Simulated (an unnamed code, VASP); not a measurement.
**Two plane-wave programs on CaH**

File INCAR:

```
SYSTEM = CaH
ALGO = Normal ; EDIFF = 1E-7
EDIFFG = -0.01 ; ENCUT = 600
GGA = PE ; IBRION = 2
ISIF = 3 ; ISMEAR = 0
LASPH = .True. ; LCHARG = .False.
LREAL = .False. ; LWAVE = .False.
NELM = 100 ; NSW = 100
PREC = Accurate ; SIGMA = 0.1
```

File KPOINTS:

```
k-points
0
Gamma
  12 12 8
  0 0 0
```

Contents of POSCAR:

```
CaH
1.0
    3.7129780813      0.0000000000      0.0000000000
   -1.8564890406      3.2155333421      0.0000000000
    0.0000000000      0.0000000000      5.8045846531
Ca H
2 2
Direct
    0.3333333333      0.6666666667      0.2500000000
    0.6666666667      0.3333333333      0.7500000000
    0.0000000000      0.0000000000      0.0000000000
    0.0000000000      0.0000000000      0.5000000000
```

Input for the unnamed code:

```yaml
crystal:
  lattice:
    - [3.7129780813, 0.0, 0.0]
    - [-1.8564890406, 3.2155333421, 0.0]
    - [0.0, 0.0, 5.8045846531]
  atoms:
    - { symbol: Ca, position: [0.3333333333, 0.6666666667, 0.25] }
    - { symbol: Ca, position: [0.6666666667, 0.3333333333, 0.75] }
    - { symbol: H, position: [0.0, 0.0, 0.0] }
    - { symbol: H, position: [0.0, 0.0, 0.5] }
basis:
  ecutwfc: 420
kpoints:
  mp_grid: { grid: [12, 12, 8] }
hamiltonian:
  xc: pbe
scf:
  occupations: { method: gaussian, width: 0.1 }
output:
  forces: true
  stress: true
  eigenvalues: true
relax:
  adjacent_minimum: "off"
  f_tol: 0.01
  max_steps: 80
  cell: { stress_tol: 0.05 }
```

Change from the starting cell: species swapped into the FeSb type (P6_3/mmc, No. 194).

Alike in both runs: task relaxation of cell and atoms; functional PBE; k mesh 12 × 12 × 8; occupations gaussian, width 0.1 eV; no spin polarisation.

```csv
,VASP,unnamed code
version,VASP 6.6.1,unnamed code
potentials or method,"VASP PAW PBE potentials, release 64 (Ca_sv, H)","scalar-relativistic, plane waves, PAW"
plane-wave cutoff (eV),600,420
valence electrons in the cell,22,22
```

VASP gave:

```
gap on the k mesh at the Fermi level, each at its own relaxed structure (eV)  : none
relaxed volume (Å³/atom)                                                      : 17.35
relaxed length of the cell vector where the two differ most in proportion (Å) : 5.805
```

Problem. What did the unnamed code give for the same quantities?

Solution. gap on the k mesh at the Fermi level, each at its own relaxed structure (eV): none; relaxed volume (Å³/atom): 17.33; relaxed length of the cell vector where the two differ most in proportion (Å): 5.795.

A gap of «none» marks a metal or a gap that the smearing closes.

Cost of the runs:

- unnamed code: 15 s of wall time on 1 thread of an Arm Neoverse V1, started by `dft run input.yaml --threads 1 --pin off --max-ram 2048MiB --backend cpu --events-out ev --progress --plain --runs-dir out`.

Each time is that of a single run on a shared host, so it is rough. The unnamed code's time covers its whole relaxation, of 3 steps. The unnamed code was a development build.
